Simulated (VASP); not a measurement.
**Cr: single point with LDA**

The system is Cr.

```
CELL_PARAMETERS angstrom
2.33439 0.00000 0.00000
-1.16719 2.02164 0.00000
0.00000 0.00000 4.16412
ATOMIC_POSITIONS crystal
Cr 0.33333 0.66667 0.25000
Cr 0.66667 0.33333 0.75000
```

This isn't the form of Cr at room conditions, which is bcc.

* Program: VASP 6.6.1
* Task: single point
* Functional: LDA
* Potentials or basis: VASP PAW LDA potentials, release 64 (Cr_sv)
* Cutoff: 700 eV
* k mesh: 17 × 17 × 8
* Occupations: fermi-dirac, width 0.1 eV
* Spin: no spin polarisation
* Dipole correction: no
* Further INCAR settings: ALGO = Normal; EDIFF = 1e-06; NBANDS = 21

```json
{"Pressure": "45.1 GPa", "Band gap on the k mesh": "zero (bands 14 and 15 overlap by 1.67 eV)"}
```

Stress tensor (GPa, compression positive):
```
46.55  0.00  0.00
 0.00 46.55  0.00
 0.00  0.00 42.29
```

Levels at points of the mesh, in eV from the Fermi level:
| k point | band 12 | band 13 | band 14 | band 15 | band 16 | band 17 |
| --- | --- | --- | --- | --- | --- | --- |
| (0.00, 0.00, 0.00) | -0.55 | -0.55 | -0.10 | -0.10 | 0.20 | 1.29 |
| (0.00, 0.00, 0.50) | -2.00 | -0.52 | -0.52 | -0.52 | -0.52 | 2.28 |

It took 42 s on 1 thread of Intel(R) Xeon(R) 6975P-C (Granite Rapids) (shared host), peak memory 0.19 GiB.

Caveat: the cell stands under pressure; the run has no spin polarisation. Spin polarisation is off, so any magnetic state and its effect on volume and gap are missing.
